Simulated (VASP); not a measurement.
Here is a VASP 6.6.1 calculation.

The input INCAR:

```
PREC = Accurate
ENCUT = 520
EDIFF = 1E-6
ISMEAR = -1
SIGMA = 0.01
LREAL = F
LASPH = T
NELM = 120
ALGO = Normal
ISIF = 2
LWAVE = F
LCHARG = F
GGA = PE
NBANDS = 78
NELECT = 120.0
GGA_COMPAT = F
```

KPOINTS

```
regular mesh
0
Gamma
  1 1 1
```

The input POSCAR:

```
Si7BO15
1.0
    0.0000000000      5.0813926894      7.0944098913
    5.0813926894      0.0000000000      7.0944098913
    5.0813926894      5.0813926894      0.0000000000
Si B O
7 1 15
Direct
    0.2317487166      0.2595048397      0.4685797960
    0.7499792310      0.7501646831      0.9853059829
    0.1188129098      0.6428210219      0.1017714798
    0.5995930778      0.1061107925      0.5872074734
    0.4174929791      0.8312742641      0.4039735098
    0.8893932732      0.3571483707      0.8767476033
    0.0296441191     -0.0169748310      0.2699154022
    0.4971871984      0.5542160523      0.7976884688
    0.0334201084      0.2923292206      0.6517191077
    0.5724875927      0.7582212760      0.1860608876
    1.0919577354      0.7768554680      0.2313209610
    0.3737173848      0.2863344443      0.5387585987
    0.9023820598      0.7726299009      1.0258529133
    0.1857961756      0.9199118027      0.3976686407
    0.6573188634      0.4247984315      0.9043144983
    0.0058748124      0.1582259607      0.0593640750
    0.5305217965      0.6311341562      0.5867103591
    0.4000964212      0.0196054482      0.4344746797
    0.8746019410      0.5498950884      0.8874405493
    0.3031404075      0.6023666178      0.8969169299
    0.7929458367      0.0909204798      0.4251662926
    0.1640010610      0.4233424980      0.2543189079
    0.6192996700      0.9618428091      0.8088879793
```

Potentials or basis: VASP PAW PBE potentials, release 64 (Si, B, O).

The run is started by

```bash
$ cat potpaw_PBE.64/Si/POTCAR potpaw_PBE.64/B/POTCAR potpaw_PBE.64/O/POTCAR > POTCAR
$ mpirun -np 1 vasp_gam > vasp.out
```

Q: What does it give for the largest force?

A: 0.071 eV/Å.

Forces in eV/Å, atoms in the order of the input:
```
Si  -0.008 -0.016  0.002
Si   0.020 -0.038  0.022
Si  -0.007 -0.013  0.000
Si  -0.017  0.002  0.021
Si  -0.006  0.017  0.009
Si  -0.024  0.039 -0.007
Si   0.038  0.012 -0.004
B    0.007 -0.004 -0.020
O    0.011  0.005  0.009
O    0.015  0.000  0.010
O   -0.008 -0.016  0.010
O    0.025 -0.030 -0.001
O    0.015  0.016 -0.005
O   -0.018 -0.007 -0.007
O    0.003  0.013  0.010
O   -0.012 -0.041 -0.003
O   -0.005 -0.031  0.006
O   -0.008  0.003 -0.017
O    0.000 -0.003 -0.007
O    0.010  0.016 -0.014
O   -0.027  0.007  0.020
O    0.004  0.009  0.000
O   -0.007  0.063 -0.032
```

Caveat: the k points lie up to 0.98 Å⁻¹ apart, too coarse for converged energies, forces and pressures; the cell carries a net charge on a neutralising background, which shifts energy and pressure.

Run time: the PBE single point behind this (23 atoms in its input) took 2.3 min on one MPI rank of Intel Xeon (Emerald Rapids). The host was shared, so the time is rough.
